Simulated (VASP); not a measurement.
# GaN in VASP: notebook

GaN is run at these levels: LDA; tasks: single point.

Program: VASP 6.6.1. These are calculated values, not measurements. Logs are shortened: lines on timing, memory, paths and dates and some standing lists are left out, and cuts for length are marked.

## 1. The cell of the first run

The cell holds a slab with vacuum, 2 atoms: a = 3.160 Å, b = 3.160 Å, c = 28.000 Å, α = 90.00°, β = 90.00°, γ = 120.00°.

## 2. Single point, LDA

File INCAR:

```
PREC = Accurate
ENCUT = 520
EDIFF = 1E-6
ISMEAR = 0
SIGMA = 0.02
LREAL = False
LASPH = True
NELM = 120
ALGO = Normal
ISIF = 2
LWAVE = False
LCHARG = False
LDIPOL = True
IDIPOL = 3
DIPOL = 0.5 0.5 0.500
NBANDS = 16
GGA_COMPAT = False
NELMDL = -8
```

File KPOINTS:

```
regular mesh
0
Gamma
  12 12 1
```

File POSCAR:

```
GaN
1.0
    3.1600000000      0.0000000000      0.0000000000
   -1.5800000000      2.7366402760      0.0000000000
    0.0000000000      0.0000000000     28.0000000000
Ga N
1 1
Direct
    0.3333333333      0.6666666667      0.5000000000
    0.6666666667      0.3333333333      0.5000000000
```

Potentials or basis: VASP PAW LDA potentials, release 64 (Ga_d, N).

The run is started by

```console
cat potpaw_LDA.64/Ga_d/POTCAR potpaw_LDA.64/N/POTCAR > POTCAR
mpirun -np 1 vasp_std > vasp.out
```

OUTCAR:

```text
PREC = Accurate
   ENCUT = 520
   EDIFF = 1E-6
   ISMEAR = 0
   LREAL = False
   LASPH = True
   NELM = 120
   ISIF = 2
   NELMDL = -8

 ion  position               nearest neighbor table
   1  0.333  0.667  0.500-   2 1.82   2 1.82   2 1.82
   2  0.667  0.333  0.500-   1 1.82   1 1.82   1 1.82

  LATTYP: Found a hexagonal cell.
 ALAT       =     3.1600000000
 C/A-ratio  =     8.8607594937

  Lattice vectors:

 A1 = (   3.1600000000,   0.0000000000,   0.0000000000)
 A2 = (  -1.5800000000,   2.7366402760,   0.0000000000)
 A3 = (   0.0000000000,   0.0000000000,  28.0000000000)

Analysis of symmetry for initial positions (statically):
=====================================================================
 Subroutine PRICEL returns:
 Original cell was already a primitive cell.

 Routine SETGRP: Setting up the symmetry group for a
 hexagonal supercell.

 Subroutine GETGRP returns: Found 12 space group operations
 (whereof 12 operations were pure point group operations)
 out of a pool of 24 trial point group operations.

The static configuration has the point symmetry D_3h.

Analysis of symmetry for dynamics (positions and initial velocities):
=====================================================================
 Subroutine PRICEL returns:
 Original cell was already a primitive cell.

 Routine SETGRP: Setting up the symmetry group for a
 hexagonal supercell.

 Subroutine GETGRP returns: Found 12 space group operations
 (whereof 12 operations were pure point group operations)
 out of a pool of 24 trial point group operations.

The dynamic configuration has the point symmetry D_3h.

 Subroutine INISYM returns: Found 12 space group operations
 (whereof 12 operations are pure point group operations),
 and found     1 'primitive' translations

----------------------------------------------------------------------------------------

                                     Primitive cell

  volume of cell :     242.1379

  direct lattice vectors                    reciprocal lattice vectors
     3.160000000  0.000000000  0.000000000     0.316455696  0.182705781  0.000000000
    -1.580000000  2.736640276  0.000000000     0.000000000  0.365411563  0.000000000
     0.000000000  0.000000000 28.000000000     0.000000000  0.000000000  0.035714286

  length of vectors
     3.160000000  3.160000000 28.000000000     0.365411563  0.365411563  0.035714286

  position of ions in fractional coordinates (direct lattice)
[... 79 lines left out ...]
   ISIF   =      2    stress and relaxation
   ISYM   =      2    0-nonsym 1-usesym 2-fastsym
   POTIM  = 0.5000    time-step for ionic-motion
   TEBEG  =    0.0;   TEEND  =   0.0 temperature during run
   PSTRESS=    0.0 pullay stress
   NELECT =      18.0000    total number of electrons
   NUPDOWN=      -1.0000    fix difference up-down
   EMIN   =  10.00;   EMAX   =-10.00  energy-range for DOS
   EFERMI =   0.00;   METHOD = LEGACY
   ISMEAR =     0;   SIGMA  =   0.02  broadening in eV -4-tet -1-fermi 0-gaus
   EFERMI_NEDOS =   21; number of points for ismear=-14 and -15
   IALGO  =     38    algorithm
   IMIX   =      4    mixing-type and parameters
     AMIX     =   0.40;   BMIX     =  1.00
     AMIX_MAG =   1.60;   BMIX_MAG =  1.00
  volume/ion in A,a.u.               =     121.07       817.01
  Fermi-wavevector in a.u.,A,eV,Ry     =   0.688353  1.300799  6.446852  0.473830
  Thomas-Fermi vector in A             =   1.769129
   LORBIT       =      0    0 simple, 1 ext, 2 COOP (PROOUT), +10 PAW based schemes
   GGA     = CA    functional components
   LHFCALC =     F    Hartree Fock is set to
   AEXX    =    0.0000 exact exchange contribution
   IVDW    =     0    specifies the selected vdW correction
   LEPSILON=     F    determine dielectric tensor
   LRPA    =     F    only Hartree local field effects (RPA)
 non-spin polarized calculation
 Gauss-broadening in eV      SIGMA  =   0.02
  energy-cutoff  :      520.00
  volume of cell :      242.14
 maximum number of plane-waves:      6552
 NGX is ok and might be reduce to    24
   NGX = 11   NGY = 11   NGZ =105

 dipolmoment           0.000000      0.000000      0.000000 electrons x Angstroem

 number of electron      18.0000005 magnetization

 dipolmoment           0.000000      0.000000     -0.000000 electrons x Angstroem

 Free energy of the ion-electron system (eV)
  ---------------------------------------------------
  ext. energy  EPLUGINS =         0.00000000
  ---------------------------------------------------
  free energy    TOTEN  =       -12.94383638 eV

  energy without entropy =      -12.94383638  energy(sigma->0) =      -12.94383638

 E-fermi :  -4.5010     XC(G=0):  -1.6601

 val. band max:       -4.6615627492   @ k =   0.3333   0.3333   0.0000
 cond. band min:      -2.2283923524   @ k =   0.0000   0.0000   0.0000
 fundamental gap:      2.4331703968
 Fermi energy:        -4.5009545573

 k-point     1 :       0.0000    0.0000    0.0000
  band No.  band energies     occupation
      1     -20.0560      2.00000
      2     -18.1244      2.00000
      3     -18.1244      2.00000
      4     -17.8001      2.00000
      5     -17.8001      2.00000
      6     -17.0730      2.00000
[... 338 lines left out ...]
      3     -17.9213      2.00000
      4     -17.8615      2.00000
      5     -17.7789      2.00000
      6     -15.3733      2.00000
[... 8 lines left out ...]
     15       6.9135      0.00000
     16       7.4042      0.00000

------------------------ aborting loop because EDIFF is reached ----------------------------------------

 vacuum level on the upper side and lower side of the slab       (xc-potential included)        -0.008        -0.008

  FORCE on cell =-STRESS in cart. coord.  units (eV):
  Direction    XX          YY          ZZ          XY          YZ          ZX
  --------------------------------------------------------------------------------------
  -------------------------------------------------------------------------------------
  Total       -0.0010199     -0.0010199     -0.0129178      0.0000000      0.0000000      0.0000000
  in kB       -0.0067488     -0.0067488     -0.0854745      0.0000000      0.0000000      0.0000000
  external PRESSURE =      -0.0329907 kB  Pullay stress =       0.0000000 kB

 VOLUME and BASIS-vectors are now :
 -----------------------------------------------------------------------------
  energy-cutoff  :      520.00
  volume of cell :      242.14
      direct lattice vectors                 reciprocal lattice vectors
     3.160000000  0.000000000  0.000000000     0.316455696  0.182705781  0.000000000
    -1.580000000  2.736640276  0.000000000     0.000000000  0.365411563  0.000000000
     0.000000000  0.000000000 28.000000000     0.000000000  0.000000000  0.035714286

 POSITION                                       TOTAL-FORCE (eV/Angst)
 -----------------------------------------------------------------------------------
     -0.00000      1.82443     14.00000         0.000000      0.000000      0.000000
      1.58000      0.91221     14.00000        -0.000000      0.000000      0.000000
 -----------------------------------------------------------------------------------
    total drift:                                0.000006     -0.000004     -0.000000

  FREE ENERGIE OF THE ION-ELECTRON SYSTEM (eV)
  ---------------------------------------------------
  free  energy   TOTEN  =       -12.9438363795 eV

  energy  without entropy=      -12.9438363795  energy(sigma->0) =      -12.94383638

 vacuum level on the upper side and lower side of the slab         0.965         0.965
```

stdout:

```text
POSCAR found type information on POSCAR GaN
 POSCAR found :  2 types and       2 ions
 scaLAPACK will be used
 LDA part: xc-table for (Slater(with rela. corr.)+CA(PZ))
 , standard interpolation
 POSCAR, INCAR and KPOINTS ok, starting setup
 FFT: planning ... GRIDC
 FFT: planning ... GRID_SOFT
 FFT: planning ... GRID
 WAVECAR not read
 entering main loop
```

It took 2.3 min on 1 thread of Intel Xeon (Emerald Rapids), shared host; peak memory 0.29 GiB.

Results:

| Item | Value |
| --- | --- |
| Free energy | -12.9438 eV |
| Band gap on the k mesh | 2.43 eV (least direct gap 2.66 eV) |

Levels at points of the mesh, in eV from the valence-band top:
```csv
k point,band 7,band 8,band 9,band 10,band 11,band 12
"(0.00, 0.00, 0.00)",-2.78,-0.23,-0.23,2.43,5.03,5.49
"(0.50, 0.00, 0.00)",-6.28,-2.15,-0.37,4.73,5.46,8.40
```

## 3. Single point, LDA

File INCAR:

```
PREC     = Accurate       # precision mode
ENCUT    = 520            # plane-wave cutoff, eV
EDIFF    = 1E-6           # SCF threshold, eV
ISMEAR   = 0              # smearing method
SIGMA    = 0.02           # smearing width, eV
LREAL    = F              # projectors in reciprocal space
LASPH    = T              # aspherical terms in the spheres
NELM     = 120            # most SCF steps
ALGO     = Normal         # electronic algorithm
ISIF     = 2              # what is computed and relaxed
LWAVE    = F              # write WAVECAR
LCHARG   = T              # write CHGCAR
LDIPOL   = T            
IDIPOL   = 3            
DIPOL    = 0.5 0.5 0.500
GGA      = CA             # functional
LELF     = T              # ELF
LVHAR    = T            
LVACPOTAV= T            
NBANDS   = 16             # bands
GGA_COMPAT= F            
NELMDL   = -8
```

File KPOINTS:

```
Automatic mesh
0
Gamma
  12 12 1
```

POSCAR is that of step 2.

Potentials or basis: VASP PAW LDA potentials, release 64 (Ga_d, N).

The run is started by

```console
cat potpaw_LDA.64/Ga_d/POTCAR potpaw_LDA.64/N/POTCAR > POTCAR
mpirun -np 1 vasp_std > vasp.out
```

OUTCAR:

```text
PREC = Accurate
   ENCUT = 520
   EDIFF = 1E-6
   ISMEAR = 0
   LREAL = F
   LASPH = T
   NELM = 120
   ISIF = 2
   GGA = CA
   NELMDL = -8

 ion  position               nearest neighbor table
   1  0.333  0.667  0.500-   2 1.82   2 1.82   2 1.82
   2  0.667  0.333  0.500-   1 1.82   1 1.82   1 1.82

  LATTYP: Found a hexagonal cell.
 ALAT       =     3.1600000000
 C/A-ratio  =     8.8607594937

  Lattice vectors:

 A1 = (   3.1600000000,   0.0000000000,   0.0000000000)
 A2 = (  -1.5800000000,   2.7366402760,   0.0000000000)
 A3 = (   0.0000000000,   0.0000000000,  28.0000000000)

Analysis of symmetry for initial positions (statically):
=====================================================================
 Subroutine PRICEL returns:
 Original cell was already a primitive cell.

 Routine SETGRP: Setting up the symmetry group for a
 hexagonal supercell.

 Subroutine GETGRP returns: Found 12 space group operations
 (whereof 12 operations were pure point group operations)
 out of a pool of 24 trial point group operations.

The static configuration has the point symmetry D_3h.

[... 159 lines left out ...]
 E-fermi :  -4.5010     XC(G=0):  -1.6601

 val. band max:       -4.6615627492   @ k =   0.3333   0.3333   0.0000
 cond. band min:      -2.2283923524   @ k =   0.0000   0.0000   0.0000
 fundamental gap:      2.4331703968
 Fermi energy:        -4.5009545573

 k-point     1 :       0.0000    0.0000    0.0000
  band No.  band energies     occupation
      1     -20.0560      2.00000
      2     -18.1244      2.00000
      3     -18.1244      2.00000
      4     -17.8001      2.00000
      5     -17.8001      2.00000
      6     -17.0730      2.00000
[... 338 lines left out ...]
      3     -17.9213      2.00000
      4     -17.8615      2.00000
      5     -17.7789      2.00000
      6     -15.3733      2.00000
[... 8 lines left out ...]
     15       6.9135      0.00000
     16       7.4042      0.00000

------------------------ aborting loop because EDIFF is reached ----------------------------------------

  FORCE on cell =-STRESS in cart. coord.  units (eV):
  Direction    XX          YY          ZZ          XY          YZ          ZX
  --------------------------------------------------------------------------------------
  -------------------------------------------------------------------------------------
  Total       -0.0010199     -0.0010199     -0.0129178      0.0000000      0.0000000      0.0000000
  in kB       -0.0067488     -0.0067488     -0.0854745      0.0000000      0.0000000      0.0000000
  external PRESSURE =      -0.0329907 kB  Pullay stress =       0.0000000 kB

 VOLUME and BASIS-vectors are now :
 -----------------------------------------------------------------------------
  energy-cutoff  :      520.00
  volume of cell :      242.14
      direct lattice vectors                 reciprocal lattice vectors
     3.160000000  0.000000000  0.000000000     0.316455696  0.182705781  0.000000000
    -1.580000000  2.736640276  0.000000000     0.000000000  0.365411563  0.000000000
     0.000000000  0.000000000 28.000000000     0.000000000  0.000000000  0.035714286

 POSITION                                       TOTAL-FORCE (eV/Angst)
 -----------------------------------------------------------------------------------
     -0.00000      1.82443     14.00000         0.000000      0.000000      0.000000
      1.58000      0.91221     14.00000        -0.000000      0.000000      0.000000
 -----------------------------------------------------------------------------------
    total drift:                                0.000006     -0.000004     -0.000000

  FREE ENERGIE OF THE ION-ELECTRON SYSTEM (eV)
  ---------------------------------------------------
  free  energy   TOTEN  =       -12.9438363795 eV

  energy  without entropy=      -12.9438363795  energy(sigma->0) =      -12.94383638

 vacuum level on the upper side and lower side of the slab         0.973         0.973
```

stdout:

```text
POSCAR found type information on POSCAR GaN
 POSCAR found :  2 types and       2 ions
 scaLAPACK will be used
 LDA part: xc-table for (Slater(with rela. corr.)+CA(PZ))
 , standard interpolation
 POSCAR, INCAR and KPOINTS ok, starting setup
 FFT: planning ... GRIDC
 FFT: planning ... GRID_SOFT
 FFT: planning ... GRID
 WAVECAR not read
 entering main loop
 -----------------------------------------------------------------------------
|                                                                             |
|           W    W    AA    RRRRR   N    N  II  N    N   GGGG   !!!           |
|           W    W   A  A   R    R  NN   N  II  NN   N  G    G  !!!           |
|           W    W  A    A  R    R  N N  N  II  N N  N  G       !!!           |
|           W WW W  AAAAAA  RRRRR   N  N N  II  N  N N  G  GGG   !            |
|           WW  WW  A    A  R   R   N   NN  II  N   NN  G    G                |
|           W    W  A    A  R    R  N    N  II  N    N   GGGG   !!!           |
|                                                                             |
|     Did not find any points to average over, which means that no vacuum     |
|     field-free region was found. Please increase the size of  your cell     |
|     in the dimension of the dipole correction to obtain accurate            |
|     workfunction values.                                                    |
|                                                                             |
 -----------------------------------------------------------------------------
```

Run time: 2.6 min. Hardware: 1 thread of Intel Xeon (Emerald Rapids), shared host; peak memory 0.29 GiB.

What came out:

| Property | Result |
| --- | --- |
| Free energy | -12.9438 eV |
| Band gap on the k mesh | 2.43 eV (least direct gap 2.66 eV) |

Levels at points of the mesh, in eV from the valence-band top:
```csv
k point,band 6,band 7,band 8,band 9,band 10,band 11,band 12,band 13
"(0.00, 0.00, 0.00)",-12.41,-2.78,-0.23,-0.23,2.43,5.03,5.49,5.75
"(0.50, 0.00, 0.00)",-11.13,-6.28,-2.15,-0.37,4.73,5.46,8.40,9.52
```

## 4. Single point, LDA

This run uses another cell than the first one.

File INCAR:

```
ALGO = Normal ; DIPOL = 0.5 0.5 0.500
EDIFF = 1E-6 ; ENCUT = 520
GGA = CA ; GGA_COMPAT = False
IDIPOL = 3 ; ISIF = 2
ISMEAR = 0 ; LASPH = True
LCHARG = False ; LDIPOL = True
LREAL = False ; LWAVE = False
NBANDS = 16 ; NELM = 120
NELMDL = -8 ; PREC = Accurate
SIGMA = 0.02
```

File KPOINTS:

```
k-points
0
Gamma
  12 12 1
```

File POSCAR:

```
GaN
1.0
    3.0390000000      0.0000000000      0.0000000000
   -1.5195000000      2.6318512021      0.0000000000
    0.0000000000      0.0000000000     28.0000000000
Ga N
1 1
Direct
    0.3333333333      0.6666666667      0.5000000000
    0.6666666667      0.3333333333      0.5000000000
```

The run is started by

```console
cat potpaw_LDA.64/Ga_d/POTCAR potpaw_LDA.64/N/POTCAR > POTCAR
mpirun -np 1 vasp_std > vasp.out
```

Run time: 1.7 min. Hardware: 1 thread of Intel Xeon (Emerald Rapids), shared host; peak memory 0.29 GiB.

The run converged. Its results:

- Free energy: -12.7449 eV
- Band gap on the k mesh: 2.86 eV

Levels at points of the mesh, in eV from the valence-band top:
| k point | band 6 | band 7 | band 8 | band 9 | band 10 | band 11 | band 12 | band 13 |
| --- | --- | --- | --- | --- | --- | --- | --- | --- |
| (0.00, 0.00, 0.00) | -12.33 | -3.31 | 0.00 | 0.00 | 2.86 | 4.89 | 5.38 | 5.69 |
| (0.50, 0.00, 0.00) | -11.04 | -6.66 | -2.28 | -0.55 | 4.85 | 6.21 | 8.73 | 9.75 |
